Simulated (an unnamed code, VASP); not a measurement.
## NaSc: VASP beside the unnamed code

```
Na Sc
1.0
     3.80258    0.00000    0.00000
     0.00000    3.80258    0.00000
     0.00000    0.00000    3.80258
Na Sc
1 1
Direct
  0.00000 0.00000 0.00000
  0.50000 0.50000 0.50000
```

Alike in both runs: functional PBE; k mesh 6 × 6 × 6; occupations gaussian, width 0.1 eV; no spin polarisation.

The unnamed code relaxed the structure, and its values are those at the end. VASP's run is a single point on that final structure, the one shown.

|  | VASP | unnamed code |
| --- | --- | --- |
| version | VASP 6.6.1 | unnamed code |
| potentials or method | VASP PAW PBE potentials, release 64 (Na_pv, Sc_sv) | scalar-relativistic, plane waves, PAW |
| plane-wave cutoff (eV) | 520 | 420 |
| valence electrons in the cell | 18 | 20 |

|  | VASP | unnamed code | unnamed code less VASP |
| --- | --- | --- | --- |
| gap on the k mesh at the Fermi level (eV) | none | none | - |
| pressure (GPa) | 0.4 | 0.4 | -0.02 |

A gap of «none» marks a metal or a gap that the smearing closes. VASP's potentials hold 18 valence electrons a cell and the unnamed code's 20, so a difference there can come from the potentials and not from the codes.

Cost of the runs:

- unnamed code: 4.8 s of wall time on 1 thread of an Arm Neoverse V1, started by `dft run input.yaml --threads 1 --pin off --max-ram 2560MiB --backend cpu --events-out ev --progress --plain --runs-dir out`.

Each run was timed once on a shared host, so it is rough. The unnamed code's time covers its whole relaxation, of 5 steps. The unnamed code was a development build. These times show the scale of the cost.
